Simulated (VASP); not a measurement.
Set up this calculation in VASP 6.6.1, as the native input.

| Property | Result |
| --- | --- |
| Task | single point |
| Functional | PBEsol |
| Dispersion | D3(BJ) |
| Potentials or basis | VASP PAW PBE potentials, release 64 (S, Mo_sv, Se) |
| Cutoff | 400 eV |
| k mesh | 12 × 12 × 1 |
| Occupations | gaussian, width 0.04 eV |
| Spin | no spin polarisation |
| Dipole correction | yes |
| Further INCAR settings | ALGO = Normal; EDIFF = 1e-06; NBANDS = 20; NELMDL = -8 |

The structure of MoSeS lies in POSCAR:

```
MoSeS
1.0
    3.1756146143      0.0000000000      0.0000000000
   -1.5878073072      2.7501629286      0.0000000000
    0.0000000000      0.0000000000     32.6745387283
S Mo Se
1 1 1
Direct
    0.3333333333      0.6666666667      0.6738588508
    1.0000000000      0.0000000000      0.7217950567
    0.3333333333      0.6666666667      0.7739792709
```

These files were run (other wordings do the same):

INCAR

```
SYSTEM = MoSeS
ALGO     = Normal         ! electronic algorithm
DIPOL    = 0.5 0.5 0.723
EDIFF    = 1E-6           ! SCF threshold, eV
ENCUT    = 400            ! plane-wave cutoff, eV
GGA      = PS             ! functional
GGA_COMPAT= .FALSE.      
IDIPOL   = 3            
ISIF     = 2              ! what is computed and relaxed
ISMEAR   = 0              ! smearing method
IVDW     = 12             ! dispersion correction
LASPH    = .TRUE.         ! aspherical terms in the spheres
LCHARG   = .FALSE.        ! write CHGCAR
LDIPOL   = .TRUE.       
LREAL    = .FALSE.        ! projectors in reciprocal space
LWAVE    = .FALSE.        ! write WAVECAR
NBANDS   = 20             ! bands
NELM     = 120            ! most SCF steps
NELMDL   = -8           
PREC     = Accurate       ! precision mode
SIGMA    = 0.04           ! smearing width, eV
```

KPOINTS

```
k-points
0
G
  12 12 1
  0 0 0
```

Potentials or basis: VASP PAW PBE potentials, release 64 (S, Mo_sv, Se).

Command:

```sh
$ cat potpaw_PBE.64/S/POTCAR potpaw_PBE.64/Mo_sv/POTCAR potpaw_PBE.64/Se/POTCAR > POTCAR
$ mpirun -np 1 vasp_std > vasp.out
```

It gave:

```
Largest force              : 0.578 eV/Å
Band gap on the k mesh     : 1.67 eV (least direct gap 1.82 eV)
Dispersion energy per atom : -0.270 eV
```

Caveat: the PAW data sets were made with another functional, which shifts forces and pressure a little.

It took 2.5 min on 1 thread of Intel Xeon 8481C, on a shared host, peak memory 0.37 GiB.
